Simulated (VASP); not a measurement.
Input of a VASP 6.6.1 run:

INCAR

```
PREC = Accurate
ENCUT = 520
EDIFF = 1E-7
ISMEAR = -1
SIGMA = 0.05
LREAL = False
LASPH = True
NELM = 80
ALGO = Normal
ISIF = 2
LWAVE = False
LCHARG = False
GGA = PE
NBANDS = 26
```

Contents of KPOINTS:

```
regular mesh
0
Gamma
  8 8 7
```

Contents of POSCAR:

```
AgCl
1.0
    1.8709097030     -5.5565952358      0.0000000000
    1.8709097030      5.5565952358      0.0000000000
    0.0000000000      0.0000000000      3.9240373500
Ag Cl
2 2
Direct
    0.6034446000      0.3965554000      0.2500000000
    0.3965554000      0.6034446000      0.7500000000
    0.1345512700      0.8654487300      0.7500000000
    0.8654487300      0.1345512700      0.2500000000
```

Potentials or basis: VASP PAW PBE potentials, release 64 (Ag, Cl).

Run with:

```sh
$ cat potpaw_PBE.64/Ag/POTCAR potpaw_PBE.64/Cl/POTCAR > POTCAR
$ mpirun -np 1 vasp_std > vasp.out
```

(1) Estimate the largest force.

(2) What does it give for the pressure?

(3) Estimate the band gap on the k mesh.

Results:

(1) 0.014 eV/Å.

(2) 1.5 GPa.

(3) 0.46 eV (least direct gap 1.96 eV).

Caveat: semilocal functionals underestimate gaps, and a narrow one can read as zero.

Run time: the PBE single point behind this (4 atoms in its input) took 86 s on one MPI rank of Intel Xeon 6975P-C (Granite Rapids). The host was shared with other jobs.
